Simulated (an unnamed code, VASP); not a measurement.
**One calculation of K4Mg3CuF12, two programs**

```
CELL_PARAMETERS angstrom
3.98970 3.98970 0.00000
-3.98970 3.98970 0.00000
0.00000 0.00000 7.97940
ATOMIC_POSITIONS crystal
K 0.50000 0.00000 0.25263
K 0.50000 0.00000 0.74737
K 0.00000 0.50000 0.25263
K 0.00000 0.50000 0.74737
Cu 0.00000 0.00000 0.00000
Mg 0.00000 0.00000 0.50000
Mg 0.50000 0.50000 0.00000
Mg 0.50000 0.50000 0.50000
F 0.24803 0.75197 0.00000
F 0.25178 0.74822 0.50000
F 0.75197 0.24803 0.00000
F 0.74822 0.25178 0.50000
F 0.24803 0.24803 0.00000
F 0.25178 0.25178 0.50000
F 0.75197 0.75197 0.00000
F 0.74822 0.74822 0.50000
F 0.00000 0.00000 0.26000
F 0.00000 0.00000 0.74000
F 0.50000 0.50000 0.24752
F 0.50000 0.50000 0.75248
```

Alike in both runs: task single point; functional PBEsol; k mesh 3 × 3 × 2; occupations gaussian, width 0.05 eV; collinear spin; Hubbard terms Cu d U = 5.0 eV.

|  | VASP | unnamed code |
| --- | --- | --- |
| version | VASP 6.6.1 | unnamed code |
| potentials or method | VASP PAW PBE potentials, release 64 (K_sv, Cu, Mg, F) | scalar-relativistic, plane waves, PAW |
| plane-wave cutoff (eV) | 600 | 420 |
| valence electrons in the cell | 137 | 169 |

|  | VASP | unnamed code | unnamed code less VASP |
| --- | --- | --- | --- |
| gap on the k mesh at the Fermi level (eV) | 2.52 | 1.50 | -1.024 |
| least direct gap on the mesh (eV) | 2.52 | 1.59 | -0.937 |
| pressure (GPa) | 0.0 | 1.9 | +1.93 |
| traceless stress, the component that is largest in VASP (GPa) | 1.75 | 0.76 | -0.988 |
| rms of the force components (eV/Å) | 0.044 | 0.168 | +0.1236 |
| net moment per atom (μB) | 0.05 | 0.05 | 0.000 |
| size of the moment on the site where the two differ most (μB) | 0.84 | 0.87 | +0.031 |

VASP's potentials were made for PBE, not for PBEsol. Site moments also hang on the region over which each program counts them. The programs project onto different local orbitals, so the same U acts differently, and such runs can settle in different states. Atom by atom the forces differ by 0.197 eV/Å (rms over components). VASP's potentials hold 137 valence electrons a cell and the unnamed code's 169, so a difference there can come from the potentials and not from the codes.

Cost of the runs:

|  | VASP | unnamed code |
| --- | --- | --- |
| wall time | not given | 12 s |
| run on | 1 core | 8 threads |
| processor | Intel Xeon 8259CL | Intel Xeon at 2.7 GHz |
| launch command | `mpirun -np 1 vasp_std > vasp.out` | `dft run input.yaml --threads 8 --pin off --max-ram 14336MiB --backend cpu --events-out ev --progress --plain --runs-dir out` |

Each time is that of a single run on a shared host, so it is rough. A run may also have computed things that aren't shown. The unnamed code was a development build. These times show the scale of the cost.
